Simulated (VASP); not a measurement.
# KTaO4 (P4/mmm) in VASP: single point with LDA

Aim: the single point of KTaO4 with LDA.

Everything below comes from runs of VASP 6.6.1. Logs are shortened: lines on timing, memory, paths and dates and some standing lists are left out, and cuts for length are marked.

## Step 1: The cell of the first run

Symmetry: P4/mmm, No. 123, tetragonal system. The conventional cell has a = 3.988 Å, b = 3.988 Å, c = 3.988 Å, α = 90.00°, β = 90.00°, γ = 90.00°. Within 2.6 Å of K (site symmetry 4/mmm) lie 2 O at 1.99 Å. Within 2.6 Å of Ta (site symmetry 4/mmm) lie 6 O at 1.99 Å. O (site symmetry mmm) has 2 Ta at 1.99 Å and 2 O at 1.99 Å within 2.6 Å. O (site symmetry 4/mmm) has 2 Ta at 1.99 Å within 2.6 Å. O (site symmetry 4/mmm) has 2 K at 1.99 Å and 4 O at 1.99 Å within 2.6 Å.

## Step 2: Single point, LDA

Input file INCAR:

```
SYSTEM = KTaO4
PREC     = Accurate       ! precision mode
ENCUT    = 520            ! plane-wave cutoff, eV
EDIFF    = 1E-6           ! SCF threshold, eV
ISMEAR   = 0              ! smearing method
SIGMA    = 0.05           ! smearing width, eV
LREAL    = .False.        ! projectors in reciprocal space
LASPH    = .True.         ! aspherical terms in the spheres
NELM     = 120            ! most SCF steps
ALGO     = Normal         ! electronic algorithm
ISIF     = 2              ! what is computed and relaxed
LWAVE    = .False.        ! write WAVECAR
LCHARG   = .True.         ! write CHGCAR
GGA      = CA             ! functional
LELF     = .True.         ! ELF
LVHAR    = .True.       
NBANDS   = 31             ! bands
GGA_COMPAT= .False.
```

Input file KPOINTS:

```
regular mesh
0
Gamma
  4 4 4
  0 0 0
```

Input file POSCAR:

```
KTaO4
1.0
    3.9883000000      0.0000000000      0.0000000000
    0.0000000000      3.9883000000      0.0000000000
    0.0000000000      0.0000000000      3.9883000000
K Ta O
1 1 4
Direct
    0.5000000000      0.5000000000      0.5000000000
    0.0000000000      0.0000000000      0.0000000000
    0.5000000000      0.0000000000      0.0000000000
    0.0000000000      0.5000000000      0.0000000000
    0.0000000000      0.0000000000      0.5000000000
   -0.5000000000      0.0000000000      0.5000000000
```

Potentials or basis: VASP PAW LDA potentials, release 64 (K_sv, Ta_pv, O).

Run with:

```sh
$ cat potpaw_LDA.64/K_sv/POTCAR potpaw_LDA.64/Ta_pv/POTCAR potpaw_LDA.64/O/POTCAR > POTCAR
$ mpirun -np 1 vasp_std > vasp.out
```

OUTCAR:

```text
SYSTEM = KTaO4
   PREC = Accurate
   ENCUT = 520
   EDIFF = 1E-6
   ISMEAR = 0
   LREAL = .False.
   LASPH = .True.
   NELM = 120
   ISIF = 2
   GGA = CA

 ion  position               nearest neighbor table
   1  0.500  0.500  0.500-   6 1.99   6 1.99   5 2.82   3 2.82   3 2.82   4 2.82   3 2.82   5 2.82
                             4 2.82   3 2.82   4 2.82   5 2.82   4 2.82   5 2.82   2 3.45   2 3.45
   2  0.000  0.000  0.000-   3 1.99   4 1.99   5 1.99   5 1.99   4 1.99   3 1.99   1 3.45   1 3.45
                             1 3.45   1 3.45   1 3.45   1 3.45   1 3.45   1 3.45
   3  0.500  0.000  0.000-   2 1.99   2 1.99   1 2.82   1 2.82   1 2.82   1 2.82
   4  0.000  0.500  0.000-   2 1.99   2 1.99   1 2.82   1 2.82   1 2.82   1 2.82
   5  0.000  0.000  0.500-   2 1.99   2 1.99   1 2.82   1 2.82   1 2.82   1 2.82
   6  0.500  0.000  0.500-   1 1.99   1 1.99

  LATTYP: Found a simple cubic cell.
 ALAT       =     3.9883000000

  Lattice vectors:

 A1 = (   3.9883000000,   0.0000000000,   0.0000000000)
 A2 = (   0.0000000000,   3.9883000000,   0.0000000000)
 A3 = (   0.0000000000,   0.0000000000,   3.9883000000)

Analysis of symmetry for initial positions (statically):
=====================================================================
 Subroutine PRICEL returns:
 Original cell was already a primitive cell.

 Routine SETGRP: Setting up the symmetry group for a
 simple cubic supercell.

 Subroutine GETGRP returns: Found 16 space group operations
 (whereof 16 operations were pure point group operations)
 out of a pool of 48 trial point group operations.

The static configuration has the point symmetry D_4h.

Analysis of symmetry for dynamics (positions and initial velocities):
=====================================================================
 Subroutine PRICEL returns:
 Original cell was already a primitive cell.

 Routine SETGRP: Setting up the symmetry group for a
 simple cubic supercell.

 Subroutine GETGRP returns: Found 16 space group operations
 (whereof 16 operations were pure point group operations)
 out of a pool of 48 trial point group operations.

The dynamic configuration has the point symmetry D_4h.

 Subroutine INISYM returns: Found 16 space group operations
 (whereof 16 operations are pure point group operations),
 and found     1 'primitive' translations

----------------------------------------------------------------------------------------

                                     Primitive cell

  volume of cell :      63.4400

  direct lattice vectors                    reciprocal lattice vectors
     3.988300000  0.000000000  0.000000000     0.250733395  0.000000000  0.000000000
     0.000000000  3.988300000  0.000000000     0.000000000  0.250733395  0.000000000
     0.000000000  0.000000000  3.988300000     0.000000000  0.000000000  0.250733395

  length of vectors
     3.988300000  3.988300000  3.988300000     0.250733395  0.250733395  0.250733395

  position of ions in fractional coordinates (direct lattice)
     0.500000000  0.500000000  0.500000000
     0.000000000  0.000000000  0.000000000
     0.500000000  0.000000000  0.000000000
     0.000000000  0.500000000  0.000000000
     0.000000000  0.000000000  0.500000000
     0.500000000  0.000000000  0.500000000

  ion indices of the primitive-cell ions
   primitive index   ion index
                 1           1
                 2           2
                 3           3
                 4           4
                 5           5
                 6           6

----------------------------------------------------------------------------------------

 KPOINTS: regular mesh

Automatic generation of k-mesh.
 Grid dimensions read from file:
 generate k-points for:    4    4    4

 Generating k-lattice:

  Cartesian coordinates                     Fractional coordinates (reciprocal lattice)
     0.062683349  0.000000000  0.000000000     0.250000000  0.000000000  0.000000000
     0.000000000  0.062683349  0.000000000     0.000000000  0.250000000  0.000000000
     0.000000000  0.000000000  0.062683349     0.000000000  0.000000000  0.250000000

  Length of vectors
     0.062683349  0.062683349  0.062683349

  Shift w.r.t. Gamma in fractional coordinates (k-lattice)
     0.000000000  0.000000000  0.000000000

 Subroutine IBZKPT returns following result:
 ===========================================

 Found     18 irreducible k-points:

 Following reciprocal coordinates:
            Coordinates               Weight
  0.000000  0.000000  0.000000      1.000000
  0.250000  0.000000  0.000000      4.000000
  0.000000  0.250000  0.000000      2.000000
  0.500000  0.000000  0.000000      2.000000
  0.000000  0.500000  0.000000      1.000000
  0.250000  0.250000  0.000000      8.000000
[... 10 lines left out ...]
  0.500000  0.250000  0.500000      2.000000
  0.500000  0.500000  0.500000      1.000000
   k-points           NKPTS =     18   k-points in BZ     NKDIM =     18   number of bands    NBANDS=     31
   number of dos      NEDOS =    301   number of ions     NIONS =      6
   total plane-waves  NPLWV =  27000
   dimension x,y,z NGX =    30 NGY =   30 NGZ =   30
   dimension x,y,z NGXF=    60 NGYF=   60 NGZF=   60
   ions per type =               1   1   4
   NGX,Y,Z   is equivalent  to a cutoff of  12.51, 12.51, 12.51 a.u.
   NGXF,Y,Z  is equivalent  to a cutoff of  25.01, 25.01, 25.01 a.u.
 SYSTEM =  KTaO4
   PREC   = accura    normal or accurate (medium, high low for compatibility)
   ISTART =      0    job   : 0-new  1-cont  2-samecut
   ICHARG =      2    charge: 1-file 2-atom 10-const
   ISPIN  =      1    spin polarized calculation?
   LNONCOLLINEAR =      F non collinear calculations
   LSORBIT =      F    spin-orbit coupling
   LASPH  =      T    aspherical Exc in radial PAW
   ENCUT  =  520.0 eV  38.22 Ry    6.18 a.u.   7.42  7.42  7.42*2*pi/ulx,y,z
   NELM   =    120;   NELMIN=  2; NELMDL= -5     # of ELM steps
   EDIFF  = 0.1E-05   stopping-criterion for ELM
   LREAL  =      F    real-space projection
   EDIFFG = 0.1E-04   stopping-criterion for IOM
   NSW    =      0    number of steps for IOM
   IBRION =     -1    ionic relax: 0-MD 1-quasi-New 2-CG
   NFREE  =      0    steps in history (QN), initial steepest desc. (CG)
   ISIF   =      2    stress and relaxation
   ISYM   =      2    0-nonsym 1-usesym 2-fastsym
   POTIM  = 0.5000    time-step for ionic-motion
   TEBEG  =    0.0;   TEEND  =   0.0 temperature during run
   PSTRESS=    0.0 pullay stress
   NELECT =      44.0000    total number of electrons
   NUPDOWN=      -1.0000    fix difference up-down
   EMIN   =  10.00;   EMAX   =-10.00  energy-range for DOS
   EFERMI =   0.00;   METHOD = LEGACY
   ISMEAR =     0;   SIGMA  =   0.05  broadening in eV -4-tet -1-fermi 0-gaus
   EFERMI_NEDOS =   21; number of points for ismear=-14 and -15
   IALGO  =     38    algorithm
   IMIX   =      4    mixing-type and parameters
     AMIX     =   0.40;   BMIX     =  1.00
     AMIX_MAG =   1.60;   BMIX_MAG =  1.00
  volume/ion in A,a.u.               =      10.57        71.35
  Fermi-wavevector in a.u.,A,eV,Ry     =   1.449121  2.738441 28.571567  2.099951
  Thomas-Fermi vector in A             =   2.566884
   LORBIT       =      0    0 simple, 1 ext, 2 COOP (PROOUT), +10 PAW based schemes
   GGA     = CA    functional components
   LHFCALC =     F    Hartree Fock is set to
   AEXX    =    0.0000 exact exchange contribution
   IVDW    =     0    specifies the selected vdW correction
   LEPSILON=     F    determine dielectric tensor
   LRPA    =     F    only Hartree local field effects (RPA)
 non-spin polarized calculation
 Gauss-broadening in eV      SIGMA  =   0.05
  energy-cutoff  :      520.00
  volume of cell :       63.44
 maximum number of plane-waves:      1743
 NGX is ok and might be reduce to    30
   NGX = 15   NGY = 15   NGZ = 15

 number of electron      43.9999971 magnetization

 Free energy of the ion-electron system (eV)
  ---------------------------------------------------
  ext. energy  EPLUGINS =         0.00000000
  ---------------------------------------------------
  free energy    TOTEN  =       -44.52496050 eV

  energy without entropy =      -44.51539771  energy(sigma->0) =      -44.52017910

 E-fermi :   4.5245     XC(G=0): -12.1526

 val. band max:        4.5199602929   @ k =   0.2500   0.0000   0.0000
 cond. band min:       4.5345047271   @ k =   0.0000   0.5000   0.2500
 fundamental gap:      0.0145444342
 Fermi energy:         4.5245458838

 k-point     1 :       0.0000    0.0000    0.0000
  band No.  band energies     occupation
      1     -31.4306      2.00000
      2     -31.4306      2.00000
      3     -31.3465      2.00000
      4     -23.9113      2.00000
      5     -16.4871      2.00000
      6     -14.8666      2.00000
[... 23 lines left out ...]
     30      10.4201      0.00000
     31      13.2616      0.00000

 k-point     2 :       0.2500    0.0000    0.0000
  band No.  band energies     occupation
      1     -31.4837      2.00000
      2     -31.4283      2.00000
      3     -31.3445      2.00000
      4     -23.8859      2.00000
      5     -16.0925      2.00000
      6     -14.7832      2.00000
[... 23 lines left out ...]
     30      11.4736      0.00000
     31      12.7953      0.00000

 k-point     3 :       0.0000    0.2500    0.0000
  band No.  band energies     occupation
      1     -31.4287      2.00000
      2     -31.4287      2.00000
      3     -31.3928      2.00000
      4     -23.8259      2.00000
      5     -16.8263      2.00000
      6     -14.8550      2.00000
[... 23 lines left out ...]
     30      11.1115      0.00000
     31      13.4986      0.00000

 k-point     4 :       0.5000    0.0000    0.0000
  band No.  band energies     occupation
      1     -31.5358      2.00000
      2     -31.4259      2.00000
      3     -31.3425      2.00000
      4     -23.8608      2.00000
      5     -15.4194      2.00000
      6     -15.0939      2.00000
[... 431 lines left out ...]
     30      13.7167      0.00000
     31      13.8029      0.00000

 k-point    17 :       0.5000    0.2500    0.5000
  band No.  band energies     occupation
      1     -31.5258      2.00000
      2     -31.5258      2.00000
      3     -31.3842      2.00000
      4     -23.7717      2.00000
      5     -14.5989      2.00000
      6     -14.1277      2.00000
[... 23 lines left out ...]
     30      13.5222      0.00000
     31      14.1593      0.00000

 k-point    18 :       0.5000    0.5000    0.5000
  band No.  band energies     occupation
      1     -31.5237      2.00000
      2     -31.5237      2.00000
      3     -31.4289      2.00000
      4     -23.6989      2.00000
      5     -15.2143      2.00000
      6     -14.0879      2.00000
[... 23 lines left out ...]
     30      13.4662      0.00000
     31      14.8007      0.00000

------------------------ aborting loop because EDIFF is reached ----------------------------------------

  FORCE on cell =-STRESS in cart. coord.  units (eV):
  Direction    XX          YY          ZZ          XY          YZ          ZX
  --------------------------------------------------------------------------------------
  -------------------------------------------------------------------------------------
  Total        6.7513604     15.5469967      6.7513604      0.0000000     -0.0000000      0.0000000
  in kB      170.5055115    392.6391803    170.5055115      0.0000000     -0.0000000      0.0000000
  external PRESSURE =     244.5500678 kB  Pullay stress =       0.0000000 kB

 VOLUME and BASIS-vectors are now :
 -----------------------------------------------------------------------------
  energy-cutoff  :      520.00
  volume of cell :       63.44
      direct lattice vectors                 reciprocal lattice vectors
     3.988300000  0.000000000  0.000000000     0.250733395  0.000000000  0.000000000
     0.000000000  3.988300000  0.000000000     0.000000000  0.250733395  0.000000000
     0.000000000  0.000000000  3.988300000     0.000000000  0.000000000  0.250733395

 POSITION                                       TOTAL-FORCE (eV/Angst)
 -----------------------------------------------------------------------------------
      1.99415      1.99415      1.99415         0.000000      0.000000      0.000000
      0.00000      0.00000      0.00000         0.000000      0.000000      0.000000
      1.99415      0.00000      0.00000         0.000000      0.000000      0.000000
      0.00000      1.99415      0.00000         0.000000      0.000000      0.000000
      0.00000      0.00000      1.99415         0.000000      0.000000      0.000000
      1.99415      0.00000      1.99415         0.000000      0.000000      0.000000
 -----------------------------------------------------------------------------------
    total drift:                                0.000000     -0.000000     -0.000000

  FREE ENERGIE OF THE ION-ELECTRON SYSTEM (eV)
  ---------------------------------------------------
  free  energy   TOTEN  =       -44.5249604972 eV

  energy  without entropy=      -44.5153977057  energy(sigma->0) =      -44.52017910
```

It took 46 s on 1 thread of Intel Xeon 8481C, shared host; peak memory 0.17 GiB.

What came out:

```yaml
Free_energy: -44.5250 eV
Pressure: 24.5 GPa
Band_gap_on_the_k_mesh: zero (bands 22 and 23 overlap by 2.51 eV)
```

Stress tensor (GPa, compression positive):
```
17.05  0.00  0.00
 0.00 39.26  0.00
 0.00  0.00 17.05
```

Caveat: the k points lie up to 0.39 Å⁻¹ apart, too coarse for converged energies and pressures of a metal; spin-orbit coupling is left out, which moves the levels of the heavy elements.
